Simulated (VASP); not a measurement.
# N (P2_13) in VASP: single point with PBEsol

Aim: the single point of N with PBEsol.

All numbers are computed with VASP 6.6.1; they aren't measurements. Logs are shortened: lines on timing, memory, paths and dates and some standing lists are left out, and cuts for length are marked.

**1. The cell of the first run**

The structure is cubic, space group P2_13 (No. 198). Conventional cell: a = 5.815 Å, b = 5.815 Å, c = 5.815 Å, α = 90.00°, β = 90.00°, γ = 90.00°. N (site symmetry 3) has 1 N at 1.11 Å within 1.5 Å. Within 1.5 Å of N (site symmetry 3) lie 1 N at 1.11 Å.

**2. Single point, PBEsol**

INCAR reads:

```
PREC = Accurate ; ENCUT = 600
EDIFF = 1E-6 ; ISMEAR = 0
SIGMA = 0.1 ; LREAL = F
LASPH = T ; NELM = 120
ALGO = Normal ; ISIF = 2
LWAVE = F ; LCHARG = F
GGA = PS ; ISYM = 0
NBANDS = 54 ; GGA_COMPAT = F
```

KPOINTS reads:

```
Automatic mesh
0
Gamma
  2 2 2
  0.5 0.5 0.5
```

POSCAR reads:

```
N
1.0
   -5.8151017200      5.8151017200      0.0000000000
    0.0000000000      5.8151017200     -5.8151017200
   -5.8151017200      0.0000000000     -5.8151017200
N
16
Direct
    0.5319507200      0.5319507200      0.4041478400
    0.0319507200      0.0319507200      0.9041478400
    0.0319507200      0.9041478400      0.5319507200
    0.5319507200      0.4041478400      0.0319507200
    0.9041478400      0.5319507200      0.5319507200
    0.4041478400      0.0319507200      0.0319507200
    0.5319507200      0.0319507200      0.5319507200
    0.0319507200      0.5319507200      0.0319507200
    0.9770694300      0.9770694300      0.0687917100
    0.4770694300      0.4770694300      0.5687917100
    0.4770694300      0.5687917100      0.9770694300
    0.9770694300      0.0687917100      0.4770694300
    0.5687917100      0.9770694300      0.9770694300
    0.0687917100      0.4770694300      0.4770694300
    0.9770694300      0.4770694300      0.9770694300
    0.4770694300      0.9770694300      0.4770694300
```

Potentials or basis: VASP PAW PBE potentials, release 64 (N).

Run with:

```
$ cat potpaw_PBE.64/N/POTCAR > POTCAR
$ mpirun -np 1 vasp_std > vasp.out
```

OUTCAR:

```text
PREC = Accurate
   ENCUT = 600
   EDIFF = 1E-6
   ISMEAR = 0
   LREAL = F
   LASPH = T
   NELM = 120
   ISIF = 2
   GGA = PS
   ISYM = 0

 ion  position               nearest neighbor table
   1  0.532  0.532  0.404-  10 1.11
   2  0.032  0.032  0.904-   9 1.11
   3  0.032  0.904  0.532-  12 1.11
   4  0.532  0.404  0.032-  11 1.11
   5  0.904  0.532  0.532-  14 1.11
   6  0.404  0.032  0.032-  13 1.11
[... 8 lines left out ...]
  15  0.977  0.477  0.977-   8 1.11
  16  0.477  0.977  0.477-   7 1.11

IMPORTANT INFORMATION: All symmetrisations will be switched off!
NOSYMM: (Re-)initialisation of all symmetry stuff for point group C_1.

----------------------------------------------------------------------------------------

                                     Primitive cell

  volume of cell :     393.2801

  direct lattice vectors                    reciprocal lattice vectors
    -5.815101720  5.815101720  0.000000000    -0.085983019  0.085983019  0.085983019
     0.000000000  5.815101720 -5.815101720     0.085983019  0.085983019 -0.085983019
    -5.815101720  0.000000000 -5.815101720    -0.085983019 -0.085983019 -0.085983019

  length of vectors
     8.223795719  8.223795719  8.223795719     0.148926957  0.148926957  0.148926957

  position of ions in fractional coordinates (direct lattice)
     0.531950720  0.531950720  0.404147840
     0.031950720  0.031950720  0.904147840
     0.031950720  0.904147840  0.531950720
     0.531950720  0.404147840  0.031950720
     0.904147840  0.531950720  0.531950720
     0.404147840  0.031950720  0.031950720
[... 8 lines left out ...]
     0.977069430  0.477069430  0.977069430
     0.477069430  0.977069430  0.477069430

  ion indices of the primitive-cell ions
   primitive index   ion index
                 1           1
                 2           2
                 3           3
                 4           4
                 5           5
                 6           6
[... 8 lines left out ...]
                15          15
                16          16

----------------------------------------------------------------------------------------

 KPOINTS: Automatic mesh

Automatic generation of k-mesh.
 Grid dimensions read from file:
 generate k-points for:    2    2    2

 Generating k-lattice:

  Cartesian coordinates                     Fractional coordinates (reciprocal lattice)
    -0.042991509  0.042991509  0.042991509     0.500000000  0.000000000  0.000000000
     0.042991509  0.042991509 -0.042991509     0.000000000  0.500000000  0.000000000
    -0.042991509 -0.042991509 -0.042991509     0.000000000  0.000000000  0.500000000

  Length of vectors
     0.074463478  0.074463478  0.074463478

  Shift w.r.t. Gamma in fractional coordinates (k-lattice)
     0.500000000  0.500000000  0.500000000

 Subroutine IBZKPT returns following result:
 ===========================================

 Found     16 irreducible k-points:

 Following reciprocal coordinates:
            Coordinates               Weight
  0.250000  0.250000  0.250000      2.000000
  0.250000  0.000000  0.000000      2.000000
  0.000000  0.000000 -0.250000      2.000000
  0.000000  0.250000  0.000000      2.000000
 -0.250000  0.250000  0.250000      2.000000
  0.250000 -0.250000  0.250000      2.000000
[... 8 lines left out ...]
  0.000000  0.250000  0.500000      2.000000
  0.500000  0.250000  0.000000      2.000000
   k-points           NKPTS =     16   k-points in BZ     NKDIM =     16   number of bands    NBANDS=     54
   number of dos      NEDOS =    301   number of ions     NIONS =     16
   total plane-waves  NPLWV = 343000
   dimension x,y,z NGX =    70 NGY =   70 NGZ =   70
   dimension x,y,z NGXF=   140 NGYF=  140 NGZF=  140
   ions per type =              16
   NGX,Y,Z   is equivalent  to a cutoff of  14.15, 14.15, 14.15 a.u.
   NGXF,Y,Z  is equivalent  to a cutoff of  28.30, 28.30, 28.30 a.u.
 SYSTEM =  unknown system
   PREC   = accura    normal or accurate (medium, high low for compatibility)
   ISTART =      0    job   : 0-new  1-cont  2-samecut
   ICHARG =      2    charge: 1-file 2-atom 10-const
   ISPIN  =      1    spin polarized calculation?
   LNONCOLLINEAR =      F non collinear calculations
   LSORBIT =      F    spin-orbit coupling
   LASPH  =      T    aspherical Exc in radial PAW
   ENCUT  =  600.0 eV  44.10 Ry    6.64 a.u.  16.42 16.42 16.42*2*pi/ulx,y,z
   NELM   =    120;   NELMIN=  2; NELMDL= -5     # of ELM steps
   EDIFF  = 0.1E-05   stopping-criterion for ELM
   LREAL  =      F    real-space projection
   EDIFFG = 0.1E-04   stopping-criterion for IOM
   NSW    =      0    number of steps for IOM
   IBRION =     -1    ionic relax: 0-MD 1-quasi-New 2-CG
   NFREE  =      0    steps in history (QN), initial steepest desc. (CG)
   ISIF   =      2    stress and relaxation
   ISYM   =      0    0-nonsym 1-usesym 2-fastsym
   POTIM  = 0.5000    time-step for ionic-motion
   TEBEG  =    0.0;   TEEND  =   0.0 temperature during run
   PSTRESS=    0.0 pullay stress
   NELECT =      80.0000    total number of electrons
   NUPDOWN=      -1.0000    fix difference up-down
   EMIN   =  10.00;   EMAX   =-10.00  energy-range for DOS
   EFERMI =   0.00;   METHOD = LEGACY
   ISMEAR =     0;   SIGMA  =   0.10  broadening in eV -4-tet -1-fermi 0-gaus
   EFERMI_NEDOS =   21; number of points for ismear=-14 and -15
   IALGO  =     38    algorithm
   IMIX   =      4    mixing-type and parameters
     AMIX     =   0.40;   BMIX     =  1.00
     AMIX_MAG =   1.60;   BMIX_MAG =  1.00
  volume/ion in A,a.u.               =      24.58       165.87
  Fermi-wavevector in a.u.,A,eV,Ry     =   0.962803  1.819434 12.612464  0.926990
  Thomas-Fermi vector in A             =   2.092294
   LORBIT       =      0    0 simple, 1 ext, 2 COOP (PROOUT), +10 PAW based schemes
   GGA     = PS    functional components
   LHFCALC =     F    Hartree Fock is set to
   AEXX    =    0.0000 exact exchange contribution
   IVDW    =     0    specifies the selected vdW correction
   LEPSILON=     F    determine dielectric tensor
   LRPA    =     F    only Hartree local field effects (RPA)
 non-spin polarized calculation
 Gauss-broadening in eV      SIGMA  =   0.10
  energy-cutoff  :      600.00
  volume of cell :      393.28
 maximum number of plane-waves:     13143
 NGX is ok and might be reduce to    70

 number of electron      80.0000008 magnetization

 Free energy of the ion-electron system (eV)
  ---------------------------------------------------
  ext. energy  EPLUGINS =         0.00000000
  ---------------------------------------------------
  free energy    TOTEN  =      -136.65535164 eV

  energy without entropy =     -136.65535164  energy(sigma->0) =     -136.65535164

 E-fermi :  -6.2846     XC(G=0):  -6.0991

 val. band max:       -6.8201317331   @ k =  -0.2500   0.2500   0.2500
 cond. band min:       0.6661965167   @ k =   0.2500   0.2500   0.2500
 fundamental gap:      7.4863282497
 Fermi energy:        -6.2845896918

 k-point     1 :       0.2500    0.2500    0.2500
  band No.  band energies     occupation
      1     -25.0672      2.00000
      2     -25.0460      2.00000
      3     -25.0411      2.00000
      4     -25.0396      2.00000
      5     -25.0386      2.00000
      6     -25.0342      2.00000
[... 44 lines left out ...]
     51       1.2925      0.00000
     52       1.3062      0.00000

 k-point     2 :       0.2500    0.0000    0.0000
  band No.  band energies     occupation
      1     -25.0672      2.00000
      2     -25.0460      2.00000
      3     -25.0411      2.00000
      4     -25.0396      2.00000
      5     -25.0386      2.00000
      6     -25.0342      2.00000
[... 44 lines left out ...]
     51       1.2940      0.00000
     52       1.3002      0.00000

 k-point     3 :       0.0000    0.0000   -0.2500
  band No.  band energies     occupation
      1     -25.0672      2.00000
      2     -25.0460      2.00000
      3     -25.0411      2.00000
      4     -25.0396      2.00000
      5     -25.0386      2.00000
      6     -25.0342      2.00000
[... 44 lines left out ...]
     51       1.2854      0.00000
     52       1.2966      0.00000
[... 606 lines left out ...]
 k-point    15 :       0.0000    0.2500    0.5000
  band No.  band energies     occupation
      1     -25.0572      2.00000
      2     -25.0502      2.00000
      3     -25.0432      2.00000
      4     -25.0416      2.00000
      5     -25.0382      2.00000
      6     -25.0354      2.00000
[... 44 lines left out ...]
     51       1.2691      0.00000
     52       1.3146      0.00000

 k-point    16 :       0.5000    0.2500    0.0000
  band No.  band energies     occupation
      1     -25.0572      2.00000
      2     -25.0502      2.00000
      3     -25.0432      2.00000
      4     -25.0416      2.00000
      5     -25.0382      2.00000
      6     -25.0354      2.00000
[... 44 lines left out ...]
     51       1.2652      0.00000
     52       1.3079      0.00000
 [bands above 52 left out]

------------------------ aborting loop because EDIFF is reached ----------------------------------------

  FORCE on cell =-STRESS in cart. coord.  units (eV):
  Direction    XX          YY          ZZ          XY          YZ          ZX
  --------------------------------------------------------------------------------------
  -------------------------------------------------------------------------------------
  Total        2.3575956      2.3576008      2.3575841     -0.0000075      0.0000128     -0.0000187
  in kB        9.6045705      9.6045916      9.6045238     -0.0000304      0.0000521     -0.0000764
  external PRESSURE =       9.6045620 kB  Pullay stress =       0.0000000 kB

 VOLUME and BASIS-vectors are now :
 -----------------------------------------------------------------------------
  energy-cutoff  :      600.00
  volume of cell :      393.28
      direct lattice vectors                 reciprocal lattice vectors
    -5.815101720  5.815101720  0.000000000    -0.085983019  0.085983019  0.085983019
     0.000000000  5.815101720 -5.815101720     0.085983019  0.085983019 -0.085983019
    -5.815101720  0.000000000 -5.815101720    -0.085983019 -0.085983019 -0.085983019

 POSITION                                       TOTAL-FORCE (eV/Angst)
 -----------------------------------------------------------------------------------
     -5.44351      6.18670     -5.44351         0.470119      0.470121      0.470119
     -5.44351      0.37159     -5.44351         0.470128      0.470131      0.470125
     -3.27914      5.44351     -8.35106        -0.470125     -0.470126      0.470124
     -3.27914      5.44351     -2.53596        -0.470124     -0.470126      0.470125
     -8.35106      8.35106     -6.18670         0.470135     -0.470133     -0.470132
     -2.53596      2.53596     -0.37159         0.470133     -0.470128     -0.470127
[... 8 lines left out ...]
    -11.36352      8.45597     -8.45597         0.477134     -0.477135      0.477136
     -5.54841      8.45597     -8.45597         0.477135     -0.477134      0.477133
 -----------------------------------------------------------------------------------
    total drift:                                0.000003     -0.000009      0.000002

  FREE ENERGIE OF THE ION-ELECTRON SYSTEM (eV)
  ---------------------------------------------------
  free  energy   TOTEN  =      -136.6553516449 eV

  energy  without entropy=     -136.6553516449  energy(sigma->0) =     -136.65535164
```

Wall time 9.1 min (1 thread of AMD EPYC 7R13 (Zen 3), shared host); peak memory 0.78 GiB.

Results:

| Item | Value |
| --- | --- |
| Free energy | -136.6554 eV |
| Pressure | 1.0 GPa |
| Largest force | 0.826 eV/Å |
| Band gap on the k mesh | 7.49 eV |

Forces in eV/Å, atoms in the order of the input:
```
N    0.470  0.470  0.470
N    0.470  0.470  0.470
N   -0.470 -0.470  0.470
N   -0.470 -0.470  0.470
N    0.470 -0.470 -0.470
N    0.470 -0.470 -0.470
N   -0.470  0.470 -0.470
N   -0.470  0.470 -0.470
N   -0.477 -0.477 -0.477
N   -0.477 -0.477 -0.477
N    0.477  0.477 -0.477
N    0.477  0.477 -0.477
N   -0.477  0.477  0.477
N   -0.477  0.477  0.477
N    0.477 -0.477  0.477
N    0.477 -0.477  0.477
```

Caveat: the standard files for N, O and F lose accuracy on very short bonds; this functional lacks dispersion, which holds the molecules together, so the pressure and a relaxed volume are unreliable; the PAW data sets were made with another functional, which shifts forces and pressure a little; a shifted mesh leaves out Γ, where band edges can lie.
